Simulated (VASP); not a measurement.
# HfN (Fm-3m) in VASP: a series of runs

Runs on HfN. Level: PBE. Tasks: single point, relaxation of cell and atoms.

Everything below comes from runs of VASP 6.6.1. Logs are shortened: lines on timing, memory, paths and dates and some standing lists are left out, and cuts for length are marked.

## (1) The cell of the first run

The structure is cubic, space group Fm-3m (No. 225). The conventional cell has a = 4.548 Å, b = 4.548 Å, c = 4.548 Å, α = 90.00°, β = 90.00°, γ = 90.00°. Hf (site symmetry m-3m) has 6 N at 2.27 Å within 3.0 Å. N (site symmetry m-3m) has 6 Hf at 2.27 Å within 3.0 Å.

## (2) Single point, PBE

The input, INCAR:

```
SYSTEM = HfN
ALGO     = Normal         ! electronic algorithm
EDIFF    = 1E-6           ! SCF threshold, eV
ENCUT    = 600            ! plane-wave cutoff, eV
GGA      = PE             ! functional
GGA_COMPAT= .False.      
ISIF     = 2              ! what is computed and relaxed
ISMEAR   = 0              ! smearing method
LASPH    = .True.         ! aspherical terms in the spheres
LCHARG   = .True.         ! write CHGCAR
LELF     = .True.         ! ELF
LREAL    = .False.        ! projectors in reciprocal space
LVHAR    = .True.       
LWAVE    = .False.        ! write WAVECAR
NBANDS   = 14             ! bands
NELM     = 120            ! most SCF steps
PREC     = Accurate       ! precision mode
SIGMA    = 0.1            ! smearing width, eV
```

The input, KPOINTS:

```
k-points
0
Gamma
  16 16 16
  0 0 0
```

The input, POSCAR:

```
HfN
1.0
    0.0000000000      2.2738954817      2.2738954817
    2.2738954817      0.0000000000      2.2738954817
    2.2738954817      2.2738954817      0.0000000000
Hf N
1 1
Direct
    0.0000000000      0.0000000000      0.0000000000
    0.5000000000      0.5000000000      0.5000000000
```

Potentials or basis: VASP PAW PBE potentials, release 64 (Hf_pv, N).

Launch:

```console
cat potpaw_PBE.64/Hf_pv/POTCAR potpaw_PBE.64/N/POTCAR > POTCAR
mpirun -np 1 vasp_std > vasp.out
```

OUTCAR:

```text
SYSTEM = HfN
   EDIFF = 1E-6
   ENCUT = 600
   GGA = PE
   ISIF = 2
   ISMEAR = 0
   LASPH = .True.
   LREAL = .False.
   NELM = 120
   PREC = Accurate

 ion  position               nearest neighbor table
   1  0.000  0.000  0.000-   2 2.27   2 2.27   2 2.27   2 2.27   2 2.27   2 2.27
   2  0.500  0.500  0.500-   1 2.27   1 2.27   1 2.27   1 2.27   1 2.27   1 2.27

  LATTYP: Found a face centered cubic cell.
 ALAT       =     4.5477909634

  Lattice vectors:

 A1 = (   0.0000000000,   2.2738954817,   2.2738954817)
 A2 = (   2.2738954817,   0.0000000000,   2.2738954817)
 A3 = (   2.2738954817,   2.2738954817,   0.0000000000)

Analysis of symmetry for initial positions (statically):
=====================================================================
 Subroutine PRICEL returns:
 Original cell was already a primitive cell.

 Routine SETGRP: Setting up the symmetry group for a
 face centered cubic supercell.

 Subroutine GETGRP returns: Found 48 space group operations
 (whereof 48 operations were pure point group operations)
 out of a pool of 48 trial point group operations.

The static configuration has the point symmetry O_h .

Analysis of symmetry for dynamics (positions and initial velocities):
=====================================================================
 Subroutine PRICEL returns:
 Original cell was already a primitive cell.

 Routine SETGRP: Setting up the symmetry group for a
 face centered cubic supercell.

 Subroutine GETGRP returns: Found 48 space group operations
 (whereof 48 operations were pure point group operations)
 out of a pool of 48 trial point group operations.

The dynamic configuration has the point symmetry O_h .

 Subroutine INISYM returns: Found 48 space group operations
 (whereof 48 operations are pure point group operations),
 and found     1 'primitive' translations

----------------------------------------------------------------------------------------

                                     Primitive cell

  volume of cell :      23.5148

  direct lattice vectors                    reciprocal lattice vectors
     0.000000000  2.273895482  2.273895482    -0.219886975  0.219886975  0.219886975
     2.273895482  0.000000000  2.273895482     0.219886975 -0.219886975  0.219886975
     2.273895482  2.273895482  0.000000000     0.219886975  0.219886975 -0.219886975

  length of vectors
     3.215773830  3.215773830  3.215773830     0.380855413  0.380855413  0.380855413

  position of ions in fractional coordinates (direct lattice)
     0.000000000  0.000000000  0.000000000
     0.500000000  0.500000000  0.500000000

  ion indices of the primitive-cell ions
   primitive index   ion index
                 1           1
                 2           2

----------------------------------------------------------------------------------------

 KPOINTS: k-points

Automatic generation of k-mesh.
 Grid dimensions read from file:
 generate k-points for:   16   16   16

 Generating k-lattice:

  Cartesian coordinates                     Fractional coordinates (reciprocal lattice)
    -0.013742936  0.013742936  0.013742936     0.062500000  0.000000000  0.000000000
     0.013742936 -0.013742936  0.013742936     0.000000000  0.062500000  0.000000000
     0.013742936  0.013742936 -0.013742936     0.000000000  0.000000000  0.062500000

  Length of vectors
     0.023803463  0.023803463  0.023803463

  Shift w.r.t. Gamma in fractional coordinates (k-lattice)
     0.000000000  0.000000000  0.000000000

 Subroutine IBZKPT returns following result:
 ===========================================

 Found    145 irreducible k-points:

 Following reciprocal coordinates:
            Coordinates               Weight
  0.000000  0.000000  0.000000      1.000000
  0.062500  0.000000  0.000000      8.000000
  0.125000  0.000000  0.000000      8.000000
  0.187500  0.000000  0.000000      8.000000
  0.250000  0.000000  0.000000      8.000000
  0.312500  0.000000  0.000000      8.000000
[... 16 lines left out ...]
 -0.125000  0.062500  0.000000     24.000000
 -0.062500  0.062500  0.000000     12.000000
 [... further k-points ...]
   k-points           NKPTS =    145   k-points in BZ     NKDIM =    145   number of bands    NBANDS=     14
   number of dos      NEDOS =    301   number of ions     NIONS =      2
   total plane-waves  NPLWV =  21952
   dimension x,y,z NGX =    28 NGY =   28 NGZ =   28
   dimension x,y,z NGXF=    56 NGYF=   56 NGZF=   56
   ions per type =               1   1
   NGX,Y,Z   is equivalent  to a cutoff of  14.48, 14.48, 14.48 a.u.
   NGXF,Y,Z  is equivalent  to a cutoff of  28.95, 28.95, 28.95 a.u.
 SYSTEM =  HfN
   PREC   = accura    normal or accurate (medium, high low for compatibility)
   ISTART =      0    job   : 0-new  1-cont  2-samecut
   ICHARG =      2    charge: 1-file 2-atom 10-const
   ISPIN  =      1    spin polarized calculation?
   LNONCOLLINEAR =      F non collinear calculations
   LSORBIT =      F    spin-orbit coupling
   LASPH  =      T    aspherical Exc in radial PAW
   ENCUT  =  600.0 eV  44.10 Ry    6.64 a.u.   6.42  6.42  6.42*2*pi/ulx,y,z
   NELM   =    120;   NELMIN=  2; NELMDL= -5     # of ELM steps
   EDIFF  = 0.1E-05   stopping-criterion for ELM
   LREAL  =      F    real-space projection
   EDIFFG = 0.1E-04   stopping-criterion for IOM
   NSW    =      0    number of steps for IOM
   IBRION =     -1    ionic relax: 0-MD 1-quasi-New 2-CG
   NFREE  =      0    steps in history (QN), initial steepest desc. (CG)
   ISIF   =      2    stress and relaxation
   ISYM   =      2    0-nonsym 1-usesym 2-fastsym
   POTIM  = 0.5000    time-step for ionic-motion
   TEBEG  =    0.0;   TEEND  =   0.0 temperature during run
   PSTRESS=    0.0 pullay stress
   NELECT =      15.0000    total number of electrons
   NUPDOWN=      -1.0000    fix difference up-down
   EMIN   =  10.00;   EMAX   =-10.00  energy-range for DOS
   EFERMI =   0.00;   METHOD = LEGACY
   ISMEAR =     0;   SIGMA  =   0.10  broadening in eV -4-tet -1-fermi 0-gaus
   EFERMI_NEDOS =   21; number of points for ismear=-14 and -15
   IALGO  =     38    algorithm
   IMIX   =      4    mixing-type and parameters
     AMIX     =   0.40;   BMIX     =  1.00
     AMIX_MAG =   1.60;   BMIX_MAG =  1.00
  volume/ion in A,a.u.               =      11.76        79.34
  Fermi-wavevector in a.u.,A,eV,Ry     =   1.409261  2.663117 27.021394  1.986016
  Thomas-Fermi vector in A             =   2.531335
   LORBIT       =      0    0 simple, 1 ext, 2 COOP (PROOUT), +10 PAW based schemes
   GGA     = PE    functional components
   LHFCALC =     F    Hartree Fock is set to
   AEXX    =    0.0000 exact exchange contribution
   IVDW    =     0    specifies the selected vdW correction
   LEPSILON=     F    determine dielectric tensor
   LRPA    =     F    only Hartree local field effects (RPA)
 non-spin polarized calculation
 Gauss-broadening in eV      SIGMA  =   0.10
  energy-cutoff  :      600.00
  volume of cell :       23.51
 maximum number of plane-waves:       817
 NGX is ok and might be reduce to    28

 number of electron      15.0000000 magnetization

 Free energy of the ion-electron system (eV)
  ---------------------------------------------------
  ext. energy  EPLUGINS =         0.00000000
  ---------------------------------------------------
  free energy    TOTEN  =       -21.76070422 eV

  energy without entropy =      -21.75774277  energy(sigma->0) =      -21.75922349

 E-fermi :   8.2102     XC(G=0): -12.6292

 val. band max:        8.2095256698   @ k =  -0.1250   0.0625   0.0000
 cond. band min:       8.2134509061   @ k =   0.3750   0.1250   0.0000
 fundamental gap:      0.0039252363
 Fermi energy:         8.2101928423

 k-point     1 :       0.0000    0.0000    0.0000
  band No.  band energies     occupation
      1     -23.0210      2.00000
      2     -23.0210      2.00000
      3     -23.0210      2.00000
      4      -9.1837      2.00000
      5       5.2059      2.00000
      6       5.2059      2.00000
      7       5.2059      2.00000
      8       7.8736      2.00000
      9       7.8736      2.00000
     10       7.8736      2.00000
     11       9.8202      0.00000
     12      10.1305      0.00000
     13      10.1305      0.00000
     14      17.7266      0.00000

 k-point     2 :       0.0625    0.0000    0.0000
  band No.  band energies     occupation
      1     -23.0581      2.00000
      2     -23.0241      2.00000
      3     -23.0241      2.00000
      4      -9.0972      2.00000
      5       4.8023      2.00000
      6       4.9778      2.00000
      7       4.9778      2.00000
      8       7.9807      1.99883
      9       8.0051      1.99628
     10       8.0051      1.99628
     11      10.1162      0.00000
     12      10.4263      0.00000
     13      10.4263      0.00000
     14      18.0268      0.00000

 k-point     3 :       0.1250    0.0000    0.0000
  band No.  band energies     occupation
      1     -23.1621      2.00000
      2     -23.0331      2.00000
      3     -23.0331      2.00000
      4      -8.8484      2.00000
      5       3.9007      2.00000
      6       4.4472      2.00000
      7       4.4472      2.00000
      8       8.1628      1.49745
      9       8.3515      0.04571
     10       8.3515      0.04571
     11      10.8643      0.00000
     12      11.1979      0.00000
     13      11.1979      0.00000
     14      18.8598      0.00000
[... 324 lines left out ...]
 k-point    23 :      -0.1250    0.0625    0.0000
  band No.  band energies     occupation
      1     -23.2225      2.00000
      2     -23.0649      2.00000
      3     -23.0284      2.00000
      4      -8.6713      2.00000
      5       3.3164      2.00000
      6       3.9918      2.00000
      7       4.4153      2.00000
      8       8.2095      1.00753
      9       8.3273      0.09766
     10       9.0243      0.00000
     11      10.5965      0.00000
     12      11.8453      0.00000
     13      12.1323      0.00000
     14      19.4451      0.00000

 k-point    24 :      -0.0625    0.0625    0.0000
  band No.  band energies     occupation
      1     -23.1095      2.00000
      2     -23.0434      2.00000
      3     -23.0229      2.00000
      4      -8.9585      2.00000
      5       4.1992      2.00000
      6       4.5626      2.00000
      7       4.8654      2.00000
      8       8.0315      1.98849
      9       8.0440      1.98125
     10       8.4681      0.00027
     11      10.1511      0.00000
     12      10.9286      0.00000
     13      11.1361      0.00000
     14      18.5026      0.00000

 [... further k-points ...]

------------------------ aborting loop because EDIFF is reached ----------------------------------------

  FORCE on cell =-STRESS in cart. coord.  units (eV):
  Direction    XX          YY          ZZ          XY          YZ          ZX
  --------------------------------------------------------------------------------------
  -------------------------------------------------------------------------------------
  Total       -0.3595924     -0.3595924     -0.3595924      0.0000000      0.0000000      0.0000000
  in kB      -24.5007652    -24.5007652    -24.5007652      0.0000000      0.0000000      0.0000000
  external PRESSURE =     -24.5007652 kB  Pullay stress =       0.0000000 kB

 VOLUME and BASIS-vectors are now :
 -----------------------------------------------------------------------------
  energy-cutoff  :      600.00
  volume of cell :       23.51
      direct lattice vectors                 reciprocal lattice vectors
     0.000000000  2.273895482  2.273895482    -0.219886975  0.219886975  0.219886975
     2.273895482  0.000000000  2.273895482     0.219886975 -0.219886975  0.219886975
     2.273895482  2.273895482  0.000000000     0.219886975  0.219886975 -0.219886975

 POSITION                                       TOTAL-FORCE (eV/Angst)
 -----------------------------------------------------------------------------------
      0.00000      0.00000      0.00000         0.000000     -0.000000     -0.000000
      2.27390      2.27390      2.27390        -0.000000      0.000000      0.000000
 -----------------------------------------------------------------------------------
    total drift:                                0.000000      0.000000      0.000000

  FREE ENERGIE OF THE ION-ELECTRON SYSTEM (eV)
  ---------------------------------------------------
  free  energy   TOTEN  =       -21.7607042164 eV

  energy  without entropy=      -21.7577427690  energy(sigma->0) =      -21.75922349
```

Run time: 58 s. Hardware: 1 thread of Intel Xeon 8481C, shared host; peak memory 0.21 GiB.

What came out:

- Free energy: -21.7607 eV
- Pressure: -2.5 GPa
- Band gap on the k mesh: zero (an odd number of electrons rules out a gap without spin polarisation)

Caveat: spin-orbit coupling is left out, which moves the levels of the heavy elements; an odd number of electrons without spin polarisation forces a metal; a magnetic or distorted state may lie lower.

## (3) Relaxation of cell and atoms, PBE

This run uses another cell than the first one, of 11.48 Å³/atom.

The input, INCAR:

```
SYSTEM = HfN
PREC = Accurate
ENCUT = 600
EDIFF = 1E-7
ISMEAR = 0
SIGMA = 0.1
LREAL = .False.
LASPH = .True.
NELM = 120
ALGO = Normal
ISIF = 3
LWAVE = .False.
LCHARG = .False.
GGA = PE
IBRION = 2
NSW = 100
EDIFFG = -0.002
GGA_COMPAT = .False.
NELMIN = 4
```

The input, KPOINTS:

```
regular mesh
0
Gamma
  16 16 16
  0 0 0
```

The input, POSCAR:

```
HfN
1.0
    0.0000000000      2.2560000000      2.2560000000
    2.2560000000      0.0000000000      2.2560000000
    2.2560000000      2.2560000000      0.0000000000
Hf N
1 1
Direct
    0.0000000000      0.0000000000      0.0000000000
    0.5000000000      0.5000000000      0.5000000000
```

Potentials or basis: VASP PAW PBE potentials, release 64 (Hf_pv, N).

Launch:

```console
cat potpaw_PBE.64/Hf_pv/POTCAR potpaw_PBE.64/N/POTCAR > POTCAR
mpirun -np 1 vasp_std > vasp.out
```

It took 1.8 min on 1 thread of Intel Xeon 8481C, shared host; peak memory 0.2 GiB.

The run converged. Its results:

- Free energy: -21.7616 eV
- Relaxed volume: 11.65 Å³/atom
- Relaxed cell: a = 3.206 Å, b = 3.206 Å, c = 3.206 Å, α = 60.00°, β = 60.00°, γ = 60.00°
- Space group after relaxing (to 0.1 Å): Fm-3m (No. 225)
- Energy gained by relaxing: 2.1 meV/atom
- Ionic steps: 3
- Pressure after relaxing: 0.0 GPa
- Band gap on the k mesh: zero (an odd number of electrons rules out a gap without spin polarisation)

Step by step:
| step | energy change (eV) | largest force (eV/Å) | pressure (GPa) | volume (Å³) |
| --- | --- | --- | --- | --- |
| 1 | 0.0000 | 0.0000 | 4.06 | 22.96 |
| 2 | 0.0101 | 0.0000 | -6.94 | 23.94 |
| 3 | -0.0042 | 0.0000 | -0.02 | 23.30 |

Final structure:
```xyz
2
Lattice="0.0000 2.2670 2.2670 2.2670 0.0000 2.2670 2.2670 2.2670 0.0000" Properties=species:S:1:pos:R:3 pbc="T T T"
Hf    0.0000    0.0000    0.0000
N     2.2670    2.2670    2.2670
```

Levels at points of the mesh, in eV from the Fermi level:
```csv
k point,band 6,band 7,band 8,band 9,band 10,band 11
"(0.00, 0.00, 0.00)",-3.02,-3.02,-0.34,-0.34,-0.34,1.69
"(0.50, 0.00, 0.00)",-6.13,-6.13,3.23,3.65,3.65,4.37
"(0.50, 0.50, 0.00)",-3.76,-3.69,-3.69,4.04,5.44,5.47
```

Caveat: spin-orbit coupling is left out, which moves the levels of the heavy elements; an odd number of electrons without spin polarisation forces a metal; a magnetic or distorted state may lie lower. Zero-point motion and thermal expansion aren't in these numbers.
